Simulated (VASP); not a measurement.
# PbS (Fm-3m) in VASP: a series of runs

PbS is run at these levels: PBE; tasks: single point, relaxation of cell and atoms.

Program: VASP 6.6.1. These are calculated values, not measurements. Logs are shortened: lines on timing, memory, paths and dates and some standing lists are left out, and cuts for length are marked.

## Step 1: The cell of the first run

The structure is cubic, space group Fm-3m (No. 225). The conventional cell has a = 5.931 Å, b = 5.931 Å, c = 5.931 Å, α = 90.00°, β = 90.00°, γ = 90.00°. Within 3.9 Å of Pb (site symmetry m-3m) lie 6 S at 2.97 Å. Within 3.9 Å of S (site symmetry m-3m) lie 6 Pb at 2.97 Å.

## Step 2: Single point, PBE

INCAR reads:

```
PREC = Accurate ; ENCUT = 500
EDIFF = 1E-6 ; ISMEAR = 0
SIGMA = 0.1 ; LREAL = False
LASPH = True ; NELM = 120
ALGO = Normal ; ISIF = 2
LWAVE = False ; LCHARG = True
GGA = PE ; LELF = True
LVHAR = True ; NBANDS = 17
GGA_COMPAT = False
```

KPOINTS reads:

```
Automatic mesh
0
Gamma
  6 6 6
```

POSCAR reads:

```
PbS
1.0
    0.0000000000      2.9657500000      2.9657500000
    2.9657500000      0.0000000000      2.9657500000
    2.9657500000      2.9657500000      0.0000000000
Pb S
1 1
Direct
    0.0000000000      0.0000000000      0.0000000000
    0.5000000000      0.5000000000      0.5000000000
```

Potentials or basis: VASP PAW PBE potentials, release 64 (Pb_d, S).

Launch:

```sh
> cat potpaw_PBE.64/Pb_d/POTCAR potpaw_PBE.64/S/POTCAR > POTCAR
> mpirun -np 1 vasp_std > vasp.out
```

OUTCAR:

```text
PREC = Accurate
   ENCUT = 500
   EDIFF = 1E-6
   ISMEAR = 0
   LREAL = False
   LASPH = True
   NELM = 120
   ISIF = 2
   GGA = PE

 ion  position               nearest neighbor table
   1  0.000  0.000  0.000-   2 2.97   2 2.97   2 2.97   2 2.97   2 2.97   2 2.97
   2  0.500  0.500  0.500-   1 2.97   1 2.97   1 2.97   1 2.97   1 2.97   1 2.97

  LATTYP: Found a face centered cubic cell.
 ALAT       =     5.9315000000

  Lattice vectors:

 A1 = (   0.0000000000,   2.9657500000,   2.9657500000)
 A2 = (   2.9657500000,   0.0000000000,   2.9657500000)
 A3 = (   2.9657500000,   2.9657500000,   0.0000000000)

Analysis of symmetry for initial positions (statically):
=====================================================================
 Subroutine PRICEL returns:
 Original cell was already a primitive cell.

 Routine SETGRP: Setting up the symmetry group for a
 face centered cubic supercell.

 Subroutine GETGRP returns: Found 48 space group operations
 (whereof 48 operations were pure point group operations)
 out of a pool of 48 trial point group operations.

The static configuration has the point symmetry O_h .

Analysis of symmetry for dynamics (positions and initial velocities):
=====================================================================
 Subroutine PRICEL returns:
 Original cell was already a primitive cell.

 Routine SETGRP: Setting up the symmetry group for a
 face centered cubic supercell.

 Subroutine GETGRP returns: Found 48 space group operations
 (whereof 48 operations were pure point group operations)
 out of a pool of 48 trial point group operations.

The dynamic configuration has the point symmetry O_h .

 Subroutine INISYM returns: Found 48 space group operations
 (whereof 48 operations are pure point group operations),
 and found     1 'primitive' translations

----------------------------------------------------------------------------------------

                                     Primitive cell

  volume of cell :      52.1715

  direct lattice vectors                    reciprocal lattice vectors
     0.000000000  2.965750000  2.965750000    -0.168591419  0.168591419  0.168591419
     2.965750000  0.000000000  2.965750000     0.168591419 -0.168591419  0.168591419
     2.965750000  2.965750000  0.000000000     0.168591419  0.168591419 -0.168591419

  length of vectors
     4.194203873  4.194203873  4.194203873     0.292008903  0.292008903  0.292008903

  position of ions in fractional coordinates (direct lattice)
     0.000000000  0.000000000  0.000000000
     0.500000000  0.500000000  0.500000000

  ion indices of the primitive-cell ions
   primitive index   ion index
                 1           1
                 2           2

----------------------------------------------------------------------------------------

 KPOINTS: Automatic mesh

Automatic generation of k-mesh.
 Grid dimensions read from file:
 generate k-points for:    6    6    6

 Generating k-lattice:

  Cartesian coordinates                     Fractional coordinates (reciprocal lattice)
    -0.028098570  0.028098570  0.028098570     0.166666667  0.000000000  0.000000000
     0.028098570 -0.028098570  0.028098570     0.000000000  0.166666667  0.000000000
     0.028098570  0.028098570 -0.028098570     0.000000000  0.000000000  0.166666667

  Length of vectors
     0.048668150  0.048668150  0.048668150

  Shift w.r.t. Gamma in fractional coordinates (k-lattice)
     0.000000000  0.000000000  0.000000000

 Subroutine IBZKPT returns following result:
 ===========================================

 Found     16 irreducible k-points:

 Following reciprocal coordinates:
            Coordinates               Weight
  0.000000  0.000000  0.000000      1.000000
  0.166667  0.000000  0.000000      8.000000
  0.333333  0.000000  0.000000      8.000000
  0.500000  0.000000  0.000000      4.000000
  0.166667  0.166667  0.000000      6.000000
  0.333333  0.166667  0.000000     24.000000
[... 8 lines left out ...]
 -0.333333  0.333333  0.166667     24.000000
 -0.333333  0.500000  0.166667     12.000000
   k-points           NKPTS =     16   k-points in BZ     NKDIM =     16   number of bands    NBANDS=     17
   number of dos      NEDOS =    301   number of ions     NIONS =      2
   total plane-waves  NPLWV =  32768
   dimension x,y,z NGX =    32 NGY =   32 NGZ =   32
   dimension x,y,z NGXF=    64 NGYF=   64 NGZF=   64
   ions per type =               1   1
   NGX,Y,Z   is equivalent  to a cutoff of  12.68, 12.68, 12.68 a.u.
   NGXF,Y,Z  is equivalent  to a cutoff of  25.37, 25.37, 25.37 a.u.
 SYSTEM =  unknown system
   PREC   = accura    normal or accurate (medium, high low for compatibility)
   ISTART =      0    job   : 0-new  1-cont  2-samecut
   ICHARG =      2    charge: 1-file 2-atom 10-const
   ISPIN  =      1    spin polarized calculation?
   LNONCOLLINEAR =      F non collinear calculations
   LSORBIT =      F    spin-orbit coupling
   LASPH  =      T    aspherical Exc in radial PAW
   ENCUT  =  500.0 eV  36.75 Ry    6.06 a.u.   7.65  7.65  7.65*2*pi/ulx,y,z
   NELM   =    120;   NELMIN=  2; NELMDL= -5     # of ELM steps
   EDIFF  = 0.1E-05   stopping-criterion for ELM
   LREAL  =      F    real-space projection
[... 7 lines left out ...]
   TEBEG  =    0.0;   TEEND  =   0.0 temperature during run
   PSTRESS=    0.0 pullay stress
   NELECT =      20.0000    total number of electrons
   NUPDOWN=      -1.0000    fix difference up-down
   EMIN   =  10.00;   EMAX   =-10.00  energy-range for DOS
   EFERMI =   0.00;   METHOD = LEGACY
   ISMEAR =     0;   SIGMA  =   0.10  broadening in eV -4-tet -1-fermi 0-gaus
   EFERMI_NEDOS =   21; number of points for ismear=-14 and -15
   IALGO  =     38    algorithm
   IMIX   =      4    mixing-type and parameters
     AMIX     =   0.40;   BMIX     =  1.00
     AMIX_MAG =   1.60;   BMIX_MAG =  1.00
  volume/ion in A,a.u.               =      26.09       176.04
  Fermi-wavevector in a.u.,A,eV,Ry     =   1.189251  2.247359 19.242973  1.414319
  Thomas-Fermi vector in A             =   2.325363
   LORBIT       =      0    0 simple, 1 ext, 2 COOP (PROOUT), +10 PAW based schemes
   GGA     = PE    functional components
   LHFCALC =     F    Hartree Fock is set to
   AEXX    =    0.0000 exact exchange contribution
   IVDW    =     0    specifies the selected vdW correction
   LEPSILON=     F    determine dielectric tensor
   LRPA    =     F    only Hartree local field effects (RPA)
 non-spin polarized calculation
 Gauss-broadening in eV      SIGMA  =   0.10
  energy-cutoff  :      500.00
  volume of cell :       52.17
 maximum number of plane-waves:      1363
 NGX is ok and might be reduce to    32

 number of electron      19.9999998 magnetization

 Free energy of the ion-electron system (eV)
  ---------------------------------------------------
  ext. energy  EPLUGINS =         0.00000000
  ---------------------------------------------------
  free energy    TOTEN  =        -8.75750858 eV

  energy without entropy =       -8.75743419  energy(sigma->0) =       -8.75747139

 E-fermi :   6.0036     XC(G=0):  -9.6833

 val. band max:        5.8209311067   @ k =   0.5000   0.0000   0.0000
 cond. band min:       6.1861905139   @ k =   0.5000   0.0000   0.0000
 fundamental gap:      0.3652594072
 Fermi energy:         6.0035608086

 k-point     1 :       0.0000    0.0000    0.0000
  band No.  band energies     occupation
      1     -11.0009      2.00000
      2     -11.0009      2.00000
      3     -11.0009      2.00000
      4     -10.9845      2.00000
      5     -10.9845      2.00000
      6      -7.7774      2.00000
[... 9 lines left out ...]
     16      12.5520      0.00000
     17      14.4788      0.00000

 k-point     2 :       0.1667    0.0000    0.0000
  band No.  band energies     occupation
      1     -10.9997      2.00000
      2     -10.9985      2.00000
      3     -10.9985      2.00000
      4     -10.9831      2.00000
      5     -10.9831      2.00000
      6      -7.5440      2.00000
[... 9 lines left out ...]
     16      13.1582      0.00000
     17      16.3295      0.00000

 k-point     3 :       0.3333    0.0000    0.0000
  band No.  band energies     occupation
      1     -11.0111      2.00000
      2     -11.0111      2.00000
      3     -10.9981      2.00000
      4     -10.9629      2.00000
      5     -10.9629      2.00000
      6      -6.9522      2.00000
[... 9 lines left out ...]
     16      14.5616      0.00000
     17      18.0786      0.00000

 k-point     4 :       0.5000    0.0000    0.0000
  band No.  band energies     occupation
      1     -11.0184      2.00000
      2     -11.0184      2.00000
      3     -10.9977      2.00000
      4     -10.9518      2.00000
      5     -10.9518      2.00000
      6      -6.5369      2.00000
[... 9 lines left out ...]
     16      15.9436      0.00000
     17      16.3685      0.00000

 k-point     5 :       0.1667    0.1667    0.0000
  band No.  band energies     occupation
      1     -11.0082      2.00000
      2     -11.0072      2.00000
      3     -10.9862      2.00000
      4     -10.9862      2.00000
      5     -10.9780      2.00000
      6      -7.4598      2.00000
[... 9 lines left out ...]
     16      14.3569      0.00000
     17      15.2639      0.00000

 k-point     6 :       0.3333    0.1667    0.0000
  band No.  band energies     occupation
      1     -11.0343      2.00000
      2     -11.0055      2.00000
      3     -10.9901      2.00000
      4     -10.9729      2.00000
      5     -10.9595      2.00000
      6      -6.9718      2.00000
[... 9 lines left out ...]
     16      15.4580      0.00000
     17      17.2686      0.00000

 k-point     7 :       0.5000    0.1667    0.0000
  band No.  band energies     occupation
      1     -11.0438      2.00000
      2     -11.0025      2.00000
      3     -10.9938      2.00000
      4     -10.9660      2.00000
      5     -10.9499      2.00000
      6      -6.4419      2.00000
[... 9 lines left out ...]
     16      16.2190      0.00000
     17      16.6689      0.00000

 k-point     8 :      -0.3333    0.1667    0.0000
  band No.  band energies     occupation
      1     -11.0294      2.00000
      2     -11.0067      2.00000
      3     -10.9905      2.00000
      4     -10.9640      2.00000
      5     -10.9632      2.00000
      6      -6.5874      2.00000
[... 9 lines left out ...]
     16      15.8594      0.00000
     17      17.0256      0.00000

 k-point     9 :      -0.1667    0.1667    0.0000
  band No.  band energies     occupation
      1     -11.0063      2.00000
      2     -11.0000      2.00000
      3     -10.9976      2.00000
      4     -10.9844      2.00000
      5     -10.9689      2.00000
      6      -7.1797      2.00000
[... 9 lines left out ...]
     16      14.9696      0.00000
     17      15.7043      0.00000

 k-point    10 :       0.3333    0.3333    0.0000
  band No.  band energies     occupation
      1     -11.0873      2.00000
      2     -11.0199      2.00000
      3     -10.9651      2.00000
      4     -10.9557      2.00000
      5     -10.9557      2.00000
      6      -6.6402      2.00000
[... 9 lines left out ...]
     16      16.7722      0.00000
     17      17.2307      0.00000

 k-point    11 :       0.5000    0.3333    0.0000
  band No.  band energies     occupation
      1     -11.1065      2.00000
      2     -11.0143      2.00000
      3     -10.9716      2.00000
      4     -10.9516      2.00000
      5     -10.9450      2.00000
      6      -6.2277      2.00000
[... 9 lines left out ...]
     16      17.2195      0.00000
     17      17.6188      0.00000

 k-point    12 :      -0.3333    0.3333    0.0000
  band No.  band energies     occupation
      1     -11.0758      2.00000
      2     -10.9905      2.00000
      3     -10.9873      2.00000
      4     -10.9675      2.00000
      5     -10.9539      2.00000
      6      -6.1915      2.00000
[... 9 lines left out ...]
     16      16.0231      0.00000
     17      17.7294      0.00000

 k-point    13 :       0.5000    0.5000    0.0000
  band No.  band energies     occupation
      1     -11.1394      2.00000
      2     -11.0263      2.00000
      3     -10.9586      2.00000
      4     -10.9398      2.00000
      5     -10.9398      2.00000
      6      -6.1053      2.00000
[... 9 lines left out ...]
     16      18.0835      0.00000
     17      18.1065      0.00000

 k-point    14 :       0.5000    0.3333    0.1667
  band No.  band energies     occupation
      1     -11.0634      2.00000
      2     -11.0017      2.00000
      3     -10.9897      2.00000
      4     -10.9599      2.00000
      5     -10.9564      2.00000
      6      -6.4869      2.00000
[... 9 lines left out ...]
     16      16.4484      0.00000
     17      16.7789      0.00000

 k-point    15 :      -0.3333    0.3333    0.1667
  band No.  band energies     occupation
      1     -11.0742      2.00000
      2     -10.9951      2.00000
      3     -10.9802      2.00000
      4     -10.9786      2.00000
      5     -10.9470      2.00000
      6      -6.1911      2.00000
[... 9 lines left out ...]
     16      17.2193      0.00000
     17      17.6063      0.00000

 k-point    16 :      -0.3333    0.5000    0.1667
  band No.  band energies     occupation
      1     -11.1077      2.00000
      2     -11.0056      2.00000
      3     -10.9753      2.00000
      4     -10.9624      2.00000
      5     -10.9398      2.00000
      6      -6.0763      2.00000
[... 9 lines left out ...]
     16      17.6646      0.00000
     17      18.0751      0.00000

------------------------ aborting loop because EDIFF is reached ----------------------------------------

  FORCE on cell =-STRESS in cart. coord.  units (eV):
  Direction    XX          YY          ZZ          XY          YZ          ZX
  --------------------------------------------------------------------------------------
  -------------------------------------------------------------------------------------
  Total        0.6909374      0.6909374      0.6909374      0.0000000     -0.0000000      0.0000000
  in kB       21.2185499     21.2185499     21.2185499      0.0000000     -0.0000000      0.0000000
  external PRESSURE =      21.2185499 kB  Pullay stress =       0.0000000 kB

 VOLUME and BASIS-vectors are now :
 -----------------------------------------------------------------------------
  energy-cutoff  :      500.00
  volume of cell :       52.17
      direct lattice vectors                 reciprocal lattice vectors
     0.000000000  2.965750000  2.965750000    -0.168591419  0.168591419  0.168591419
     2.965750000  0.000000000  2.965750000     0.168591419 -0.168591419  0.168591419
     2.965750000  2.965750000  0.000000000     0.168591419  0.168591419 -0.168591419

 POSITION                                       TOTAL-FORCE (eV/Angst)
 -----------------------------------------------------------------------------------
      0.00000      0.00000      0.00000         0.000000     -0.000000      0.000000
      2.96575      2.96575      2.96575        -0.000000      0.000000     -0.000000
 -----------------------------------------------------------------------------------
    total drift:                                0.000000     -0.000000     -0.000000

  FREE ENERGIE OF THE ION-ELECTRON SYSTEM (eV)
  ---------------------------------------------------
  free  energy   TOTEN  =        -8.7575085821 eV

  energy  without entropy=       -8.7574341890  energy(sigma->0) =       -8.75747139
```

It took 7.6 s on 1 thread of Intel Xeon 8481C, shared host; peak memory 0.18 GiB.

Results:

```
Free energy            : -8.7575 eV
Pressure               : 2.1 GPa
Band gap on the k mesh : 0.37 eV
```

Caveat: spin-orbit coupling is left out, which moves the levels of the heavy elements. A k mesh can miss the band edges.

(Continued in part 2 of 2.)
